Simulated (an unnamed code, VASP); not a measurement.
One calculation of Re, two programs

POSCAR

```
Re
1.0
    2.7861568204      0.0000000000      0.0000000000
   -1.3930784102      2.4128825854      0.0000000000
    1.3930784102      0.8042941951      2.2292403727
Re
1
Direct
    0.0000000000      0.0000000000      0.0000000000
```

Contents of INCAR.step1:

```
  PREC = Accurate
  ENCUT = 520
  ISMEAR = 0
  SIGMA = 0.1
  LREAL = F
  LASPH = T
  NELM = 60
  NBANDS = 10
  GGA = PE
  ALGO = Normal
  EDIFF = 1E-4
  LWAVE = T
  LCHARG = F
```

File INCAR.step2:

```
  PREC = Accurate
  ENCUT = 520
  EDIFF = 1E-6
  ISMEAR = 0
  SIGMA = 0.1
  LREAL = F
  LASPH = T
  NELM = 60
  ALGO = Normal
  ISIF = 2
  LWAVE = F
  LCHARG = F
  METAGGA = R2SCAN
  LMIXTAU = T
  NBANDS = 10
  ISTART = 1
```

Contents of KPOINTS:

```
Automatic mesh
0
Gamma
  15 15 15
```

Input for the unnamed code:

```yaml
crystal:
  lattice:
    - [2.7861568204, 0.0, 0.0]
    - [-1.3930784102, 2.4128825854, 0.0]
    - [1.3930784102, 0.8042941951, 2.2292403727]
  atoms:
    - { symbol: Re, position: [0.0, 0.0, 0.0] }
basis:
  ecutwfc: 500
kpoints:
  mp_grid: { grid: [15, 15, 15] }
hamiltonian:
  xc: r2scan
scf:
  occupations: { method: gaussian, width: 0.1 }
output:
  forces: true
  stress: true
  eigenvalues: true
  write_density: true
  write_potential: true
  elf: true
  volumetric_format: npy
```

Change from the starting cell: band edges of the strained film's bulk.

Alike in both runs: task single point; functional r2SCAN; k mesh 15 × 15 × 15; occupations gaussian, width 0.1 eV; no spin polarisation.

```csv
,VASP,unnamed code
version,VASP 6.6.1,unnamed code
potentials or method,"VASP PAW PBE potentials, release 64 (Re)","scalar-relativistic, plane waves, PAW"
plane-wave cutoff (eV),520,500
valence electrons in the cell,7,15
```

The unnamed code gave:

| Item | Value |
| --- | --- |
| gap on the k mesh at the Fermi level (eV) | none |
| pressure (GPa) | -5.7 |
| traceless stress, the component that is largest in VASP (GPa) | 5.66 |

Question: What did VASP give for the same quantities?

Answer: gap on the k mesh at the Fermi level (eV): none; pressure (GPa): -5.9; traceless stress, the component that is largest in VASP (GPa): 5.60.

VASP's potentials were made for PBE, not for r2SCAN. A gap of «none» marks a metal or a gap that the smearing closes. VASP's potentials hold 7 valence electrons a cell and the unnamed code's 15, so a difference there can come from the potentials and not from the codes.

Neither program's run includes spin-orbit coupling.

Run times:

- unnamed code: 2.1 s of wall time on 2 threads of an AMD EPYC 9R45 (Zen 5), started by `dft run input.yaml --threads 2 --pin off --max-ram 5120MiB --backend cpu --events-out ev --progress --plain --runs-dir out`.

Each time is that of a single run on a shared host, so it is rough. A time includes anything else that the run computed. The unnamed code was a development build. These times show the scale of the cost.
